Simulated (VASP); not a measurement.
SiGe3:

```
Si Ge
1.0
     1.98389    1.14540    6.46719
    -1.98389    1.14540    6.46719
     0.00000   -2.29080    6.46719
Si Ge
1 3
Cartesian
  1.9839 1.1454 6.4689
  0.0000 0.0000 9.7017
  0.0000 0.0000 7.2447
  0.0000 0.0000 17.0047
```

Base run:

- Program: VASP 6.6.1
- Functional: PBE
- Potentials or basis: VASP PAW PBE potentials, release 64 (Si, Ge_d)
- Cutoff: 500 eV
- k mesh: 6 × 6 × 6
- Occupations: gaussian, width 0.01 eV
- Spin: no spin polarisation

Its results: band gap on the k mesh 0.39 eV; pressure 2.5 GPa; largest force 0.061 eV/Å.

The run is repeated on the same cell with these changes: k mesh from 6 × 6 × 6 to 2 × 2 × 2. What comes out?

Band gap on the k mesh 0.34 eV; pressure 5.5 GPa; largest force 0.450 eV/Å.

Caveats: some runs use coarse meshes.

A k mesh can miss the band edges.

Timing: of two timed runs behind this (PBE single point; inputs of 4 atoms), the shorter took 57 s of wall time and the longer 3.3 min, on one MPI rank of Intel Xeon 8481C. The hosts were shared with other jobs, which can slow a run.
